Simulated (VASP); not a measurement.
## Ga: vibrations by perturbation theory with PBEsol

Ga:

```
CELL_PARAMETERS angstrom
1.37778 -3.99502 0.00000
1.37778 3.99502 0.00000
0.00000 0.00000 3.33039
ATOMIC_POSITIONS crystal
Ga 0.86619 0.13381 0.25000
Ga 0.13381 0.86619 0.75000
```

```
Program                : VASP 6.6.1
Task                   : vibrations by perturbation theory
Functional             : PBEsol
Potentials or basis    : VASP PAW PBE potentials, release 64 (Ga_d)
Cutoff                 : 520 eV
k mesh                 : 16 × 16 × 14
Occupations            : fermi-dirac, width 0.15 eV
Spin                   : no spin polarisation
Dipole correction      : no
Further INCAR settings : ALGO = Fast; EDIFF = 1e-08; IBRION = 8; NSW = 1
```

* Highest phonon frequency at Γ: 183 cm⁻¹

Phonon frequencies in cm⁻¹ (negative: imaginary):
```csv
q point,frequencies
"(0.000, 0.000, 0.000)",0 0 0 44 118 183
```

It took 31 min on 4 MPI ranks on Oxide Virtual Turin-like Processor, with other jobs on the host, peak memory 1.2 GiB a rank.

Caveat: the cell stands under pressure or tension, which shifts response properties.
